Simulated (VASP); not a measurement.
# ZnSi2N (P4/mmm) in VASP: notebook

Runs on ZnSi2N. Level: PBE. Tasks: single point.

Everything below comes from runs of VASP 6.6.1. Logs are shortened: lines on timing, memory, paths and dates and some standing lists are left out, and cuts for length are marked.

### 1 The cell of the first run

Symmetry: P4/mmm, No. 123, tetragonal system. The conventional cell has a = 2.792 Å, b = 2.792 Å, c = 6.302 Å, α = 90.00°, β = 90.00°, γ = 90.00°. Zn (site symmetry 4/mmm) has 8 Si at 2.77 Å and 4 Zn at 2.79 Å and 2 N at 3.15 Å within 3.6 Å. Within 3.1 Å of Si (site symmetry 4mm) lie 4 N at 2.32 Å and 5 Si at 2.43 to 2.79 Å and 4 Zn at 2.77 Å. Within 3.2 Å of N (site symmetry 4/mmm) lie 8 Si at 2.32 Å and 4 N at 2.79 Å and 2 Zn at 3.15 Å.

The cell was generated, and may not be a known phase.

### 2 Single point, PBE

File INCAR:

```
SYSTEM = ZnSi2N
  PREC = Accurate
  ENCUT = 600
  EDIFF = 1E-6
  ISMEAR = 0
  SIGMA = 0.2
  LREAL = .FALSE.
  LASPH = .TRUE.
  NELM = 120
  ALGO = Normal
  ISIF = 2
  LWAVE = .FALSE.
  LCHARG = .FALSE.
  GGA = PE
  NBANDS = 20
  GGA_COMPAT = .FALSE.
```

File KPOINTS:

```
regular mesh
0
G
  7 7 3
  0 0 0
```

File POSCAR:

```
ZnSi2N
1.0
    2.7915830007      0.0000000000      0.0000000000
    0.0000000000      2.7915830007      0.0000000000
    0.0000000000      0.0000000000      6.3019973056
Zn Si N
1 2 1
Direct
    0.0000000000      0.0000000000      0.5000000000
    0.5000000000      0.5000000000      0.8075535393
    0.5000000000      0.5000000000      0.1924464607
    0.0000000000      0.0000000000      0.0000000000
```

Potentials or basis: VASP PAW PBE potentials, release 64 (Zn, Si, N).

On the command line:

```console
$ cat potpaw_PBE.64/Zn/POTCAR potpaw_PBE.64/Si/POTCAR potpaw_PBE.64/N/POTCAR > POTCAR
$ mpirun -np 1 vasp_std > vasp.out
```

OUTCAR:

```text
SYSTEM = ZnSi2N
   PREC = Accurate
   ENCUT = 600
   EDIFF = 1E-6
   ISMEAR = 0
   LREAL = .FALSE.
   LASPH = .TRUE.
   NELM = 120
   ISIF = 2
   GGA = PE

 ion  position               nearest neighbor table
   1  0.000  0.000  0.500-   2 2.77   3 2.77   2 2.77   3 2.77   2 2.77   3 2.77   2 2.77   3 2.77

   2  0.500  0.500  0.808-   4 2.32   4 2.32   4 2.32   4 2.32   3 2.43   1 2.77   1 2.77   1 2.77
                             1 2.77
   3  0.500  0.500  0.192-   4 2.32   4 2.32   4 2.32   4 2.32   2 2.43   1 2.77   1 2.77   1 2.77
                             1 2.77
   4  0.000  0.000  0.000-   2 2.32   3 2.32   2 2.32   3 2.32   2 2.32   3 2.32   2 2.32   3 2.32

  LATTYP: Found a simple tetragonal cell.
 ALAT       =     2.7915830007
 C/A-ratio  =     2.2574995277

  Lattice vectors:

 A1 = (   2.7915830007,   0.0000000000,   0.0000000000)
 A2 = (   0.0000000000,   2.7915830007,   0.0000000000)
 A3 = (   0.0000000000,   0.0000000000,   6.3019973056)

Analysis of symmetry for initial positions (statically):
=====================================================================
 Subroutine PRICEL returns:
 Original cell was already a primitive cell.

 Routine SETGRP: Setting up the symmetry group for a
 simple tetragonal supercell.

 Subroutine GETGRP returns: Found 16 space group operations
 (whereof 16 operations were pure point group operations)
 out of a pool of 16 trial point group operations.

The static configuration has the point symmetry D_4h.

Analysis of symmetry for dynamics (positions and initial velocities):
=====================================================================
 Subroutine PRICEL returns:
 Original cell was already a primitive cell.

 Routine SETGRP: Setting up the symmetry group for a
 simple tetragonal supercell.

 Subroutine GETGRP returns: Found 16 space group operations
 (whereof 16 operations were pure point group operations)
 out of a pool of 16 trial point group operations.

The dynamic configuration has the point symmetry D_4h.

 Subroutine INISYM returns: Found 16 space group operations
 (whereof 16 operations are pure point group operations),
 and found     1 'primitive' translations

----------------------------------------------------------------------------------------

                                     Primitive cell

  volume of cell :      49.1111

  direct lattice vectors                    reciprocal lattice vectors
     2.791583001  0.000000000  0.000000000     0.358219691  0.000000000  0.000000000
     0.000000000  2.791583001  0.000000000     0.000000000  0.358219691  0.000000000
     0.000000000  0.000000000  6.301997306     0.000000000  0.000000000  0.158679852

  length of vectors
     2.791583001  2.791583001  6.301997306     0.358219691  0.358219691  0.158679852

  position of ions in fractional coordinates (direct lattice)
     0.000000000  0.000000000  0.500000000
     0.500000000  0.500000000  0.807553539
     0.500000000  0.500000000  0.192446461
     0.000000000  0.000000000  0.000000000

  ion indices of the primitive-cell ions
   primitive index   ion index
                 1           1
                 2           2
                 3           3
                 4           4

----------------------------------------------------------------------------------------

 KPOINTS: regular mesh

Automatic generation of k-mesh.
 Grid dimensions read from file:
 generate k-points for:    7    7    3

 Generating k-lattice:

  Cartesian coordinates                     Fractional coordinates (reciprocal lattice)
     0.051174242  0.000000000  0.000000000     0.142857143  0.000000000  0.000000000
     0.000000000  0.051174242  0.000000000     0.000000000  0.142857143  0.000000000
     0.000000000  0.000000000  0.052893284     0.000000000  0.000000000  0.333333333

  Length of vectors
     0.051174242  0.051174242  0.052893284

  Shift w.r.t. Gamma in fractional coordinates (k-lattice)
     0.000000000  0.000000000  0.000000000

 Subroutine IBZKPT returns following result:
 ===========================================

 Found     20 irreducible k-points:

 Following reciprocal coordinates:
            Coordinates               Weight
  0.000000  0.000000  0.000000      1.000000
  0.142857  0.000000  0.000000      4.000000
  0.285714  0.000000  0.000000      4.000000
  0.428571  0.000000  0.000000      4.000000
  0.142857  0.142857  0.000000      4.000000
  0.285714  0.142857  0.000000      8.000000
[... 12 lines left out ...]
  0.428571  0.285714  0.333333     16.000000
  0.428571  0.428571  0.333333      8.000000
   k-points           NKPTS =     20   k-points in BZ     NKDIM =     20   number of bands    NBANDS=     20
   number of dos      NEDOS =    301   number of ions     NIONS =      4
   total plane-waves  NPLWV =  28800
   dimension x,y,z NGX =    24 NGY =   24 NGZ =   50
   dimension x,y,z NGXF=    48 NGYF=   48 NGZF=  100
   ions per type =               1   2   1
   NGX,Y,Z   is equivalent  to a cutoff of  14.29, 14.29, 13.19 a.u.
   NGXF,Y,Z  is equivalent  to a cutoff of  28.59, 28.59, 26.38 a.u.
 SYSTEM =  ZnSi2N
   PREC   = accura    normal or accurate (medium, high low for compatibility)
   ISTART =      0    job   : 0-new  1-cont  2-samecut
   ICHARG =      2    charge: 1-file 2-atom 10-const
   ISPIN  =      1    spin polarized calculation?
   LNONCOLLINEAR =      F non collinear calculations
   LSORBIT =      F    spin-orbit coupling
   LASPH  =      T    aspherical Exc in radial PAW
   ENCUT  =  600.0 eV  44.10 Ry    6.64 a.u.   5.58  5.58 12.59*2*pi/ulx,y,z
   NELM   =    120;   NELMIN=  2; NELMDL= -5     # of ELM steps
   EDIFF  = 0.1E-05   stopping-criterion for ELM
   LREAL  =      F    real-space projection
   EDIFFG = 0.1E-04   stopping-criterion for IOM
   NSW    =      0    number of steps for IOM
   IBRION =     -1    ionic relax: 0-MD 1-quasi-New 2-CG
   NFREE  =      0    steps in history (QN), initial steepest desc. (CG)
   ISIF   =      2    stress and relaxation
   ISYM   =      2    0-nonsym 1-usesym 2-fastsym
   POTIM  = 0.5000    time-step for ionic-motion
   TEBEG  =    0.0;   TEEND  =   0.0 temperature during run
   PSTRESS=    0.0 pullay stress
   NELECT =      25.0000    total number of electrons
   NUPDOWN=      -1.0000    fix difference up-down
   EMIN   =  10.00;   EMAX   =-10.00  energy-range for DOS
   EFERMI =   0.00;   METHOD = LEGACY
   ISMEAR =     0;   SIGMA  =   0.20  broadening in eV -4-tet -1-fermi 0-gaus
   EFERMI_NEDOS =   21; number of points for ismear=-14 and -15
   IALGO  =     38    algorithm
   IMIX   =      4    mixing-type and parameters
     AMIX     =   0.40;   BMIX     =  1.00
     AMIX_MAG =   1.60;   BMIX_MAG =  1.00
  volume/ion in A,a.u.               =      12.28        82.85
  Fermi-wavevector in a.u.,A,eV,Ry     =   1.307159  2.470172 23.247792  1.708665
  Thomas-Fermi vector in A             =   2.437912
   LORBIT       =      0    0 simple, 1 ext, 2 COOP (PROOUT), +10 PAW based schemes
   GGA     = PE    functional components
   LHFCALC =     F    Hartree Fock is set to
   AEXX    =    0.0000 exact exchange contribution
   IVDW    =     0    specifies the selected vdW correction
   LEPSILON=     F    determine dielectric tensor
   LRPA    =     F    only Hartree local field effects (RPA)
 non-spin polarized calculation
 Gauss-broadening in eV      SIGMA  =   0.20
  energy-cutoff  :      600.00
  volume of cell :       49.11
 maximum number of plane-waves:      1657
 NGX is ok and might be reduce to    24
   NGX = 11   NGY = 11   NGZ = 25

 number of electron      25.0000020 magnetization

 Free energy of the ion-electron system (eV)
  ---------------------------------------------------
  ext. energy  EPLUGINS =         0.00000000
  ---------------------------------------------------
  free energy    TOTEN  =       -17.23750944 eV

  energy without entropy =      -17.20856242  energy(sigma->0) =      -17.22303593

 E-fermi :   8.2365     XC(G=0): -11.6846

 val. band max:        8.0978406072   @ k =   0.2857   0.1429   0.0000
 cond. band min:       8.2858313943   @ k =   0.2857   0.2857   0.3333
 fundamental gap:      0.1879907872
 Fermi energy:         8.2365358423

 k-point     1 :       0.0000    0.0000    0.0000
  band No.  band energies     occupation
      1      -9.6292      2.00000
      2      -2.8405      2.00000
      3      -2.2130      2.00000
      4       0.1807      2.00000
      5       0.3878      2.00000
      6       0.8036      2.00000
[... 12 lines left out ...]
     19      14.4993      0.00000
     20      15.7144      0.00000

 k-point     2 :       0.1429    0.0000    0.0000
  band No.  band energies     occupation
      1      -9.3348      2.00000
      2      -2.5059      2.00000
      3      -1.8952      2.00000
      4       0.2385      2.00000
      5       0.4430      2.00000
      6       0.7398      2.00000
[... 12 lines left out ...]
     19      15.0315      0.00000
     20      18.0062      0.00000

 k-point     3 :       0.2857    0.0000    0.0000
  band No.  band energies     occupation
      1      -8.5103      2.00000
      2      -1.5654      2.00000
      3      -1.4561      2.00000
      4       0.1095      2.00000
      5       0.5707      2.00000
      6       0.6562      2.00000
[... 12 lines left out ...]
     19      15.5310      0.00000
     20      17.8008      0.00000

 k-point     4 :       0.4286    0.0000    0.0000
  band No.  band energies     occupation
      1      -7.4972      2.00000
      2      -2.7912      2.00000
      3      -0.5105      2.00000
      4       0.2039      2.00000
      5       0.6545      2.00000
      6       0.7467      2.00000
[... 337 lines left out ...]
 k-point    19 :       0.4286    0.2857    0.3333
  band No.  band energies     occupation
      1      -6.6155      2.00000
      2      -1.4813      2.00000
      3      -0.0215      2.00000
      4       0.3947      2.00000
      5       0.4535      2.00000
      6       0.5854      2.00000
[... 12 lines left out ...]
     19      14.7115      0.00000
     20      15.2670      0.00000

 k-point    20 :       0.4286    0.4286    0.3333
  band No.  band energies     occupation
      1      -5.9380      2.00000
      2      -0.3583      2.00000
      3      -0.0094      2.00000
      4       0.1481      2.00000
      5       0.6072      2.00000
      6       0.7230      2.00000
[... 12 lines left out ...]
     19      13.0697      0.00000
     20      13.4028      0.00000

------------------------ aborting loop because EDIFF is reached ----------------------------------------

  FORCE on cell =-STRESS in cart. coord.  units (eV):
  Direction    XX          YY          ZZ          XY          YZ          ZX
  --------------------------------------------------------------------------------------
  -------------------------------------------------------------------------------------
  Total        0.0683116      0.0683116     -0.0343059      0.0000000      0.0000000      0.0000000
  in kB        2.2285660      2.2285660     -1.1191813      0.0000000      0.0000000      0.0000000
  external PRESSURE =       1.1126502 kB  Pullay stress =       0.0000000 kB

 VOLUME and BASIS-vectors are now :
 -----------------------------------------------------------------------------
  energy-cutoff  :      600.00
  volume of cell :       49.11
      direct lattice vectors                 reciprocal lattice vectors
     2.791583001  0.000000000  0.000000000     0.358219691  0.000000000  0.000000000
     0.000000000  2.791583001  0.000000000     0.000000000  0.358219691  0.000000000
     0.000000000  0.000000000  6.301997306     0.000000000  0.000000000  0.158679852

 POSITION                                       TOTAL-FORCE (eV/Angst)
 -----------------------------------------------------------------------------------
      0.00000      0.00000      3.15100         0.000000      0.000000      0.000000
      1.39579      1.39579      5.08920        -0.000000     -0.000000      0.045021
      1.39579      1.39579      1.21280         0.000000      0.000000     -0.045021
      0.00000      0.00000      0.00000         0.000000      0.000000      0.000000
 -----------------------------------------------------------------------------------
    total drift:                                0.000000      0.000000     -0.000000

  FREE ENERGIE OF THE ION-ELECTRON SYSTEM (eV)
  ---------------------------------------------------
  free  energy   TOTEN  =       -17.2375094418 eV

  energy  without entropy=      -17.2085624218  energy(sigma->0) =      -17.22303593
```

It took 34 s on 1 thread of Intel Xeon 8481C, shared host; peak memory 0.18 GiB.

Results:

- Free energy: -17.2375 eV
- Pressure: 0.1 GPa
- Largest force: 0.045 eV/Å
- Band gap on the k mesh: zero (an odd number of electrons rules out a gap without spin polarisation)

Forces on the atoms (eV/Å):
```
Zn   0.000  0.000  0.000
Si   0.000  0.000  0.045
Si   0.000  0.000 -0.045
N    0.000  0.000  0.000
```

Caveat: an odd number of electrons without spin polarisation forces a metal; a magnetic or distorted state may lie lower.

### 3 Single point, PBE

This run uses another cell than the first one, of 13.53 Å³/atom.

File INCAR:

```
SYSTEM = ZnSi2N
PREC = Accurate
ENCUT = 600
EDIFF = 1E-6
ISMEAR = 0
SIGMA = 0.2
LREAL = .False.
LASPH = .True.
NELM = 120
ALGO = Normal
ISIF = 2
LWAVE = .False.
LCHARG = .False.
GGA = PE
NBANDS = 20
GGA_COMPAT = .False.
```

File KPOINTS:

```
regular mesh
0
Gamma
  4 4 9
  0 0 0
```

File POSCAR:

```
ZnSi2N
1.0
    4.5868268483      0.0000000000      0.0000000000
    0.0000000000      4.5868268483      0.0000000000
    0.0000000000      0.0000000000      2.5729666314
Zn Si N
1 2 1
Direct
    0.5000000000      0.5000000000      0.5000000000
    0.0000000000      0.5000000000      0.5000000000
    0.5000000000      0.0000000000      0.5000000000
    0.0000000000      0.0000000000      0.5000000000
```

Potentials or basis: VASP PAW PBE potentials, release 64 (Zn, Si, N).

On the command line:

```console
$ cat potpaw_PBE.64/Zn/POTCAR potpaw_PBE.64/Si/POTCAR potpaw_PBE.64/N/POTCAR > POTCAR
$ mpirun -np 1 vasp_std > vasp.out
```

It took 42 s on 1 thread of Intel Xeon 8481C, shared host; peak memory 0.21 GiB.

It converged, with:

```yaml
Free_energy: -16.6459 eV
Pressure: 0.1 GPa
Band_gap_on_the_k_mesh: zero (an odd number of electrons rules out a gap without spin polarisation)
```

Stress tensor (GPa, compression positive):
```
 0.22  0.00  0.00
 0.00  0.22  0.00
 0.00  0.00 -0.24
```

Levels at points of the mesh, in eV from the Fermi level:
| k point | band 10 | band 11 | band 12 | band 13 | band 14 | band 15 |
| --- | --- | --- | --- | --- | --- | --- |
| (0.00, 0.00, 0.00) | -6.02 | -1.81 | -1.81 | -0.07 | 1.24 | 4.67 |
| (0.50, 0.00, 0.00) | -4.10 | -3.91 | -0.72 | 1.28 | 1.29 | 5.88 |
| (0.50, 0.50, 0.00) | -1.02 | -1.02 | 0.97 | 1.32 | 2.97 | 3.08 |

Caveat: an odd number of electrons without spin polarisation forces a metal; a magnetic or distorted state may lie lower.

The gap in the log of VASP goes by the Fermi energy; the results here count the filled bands.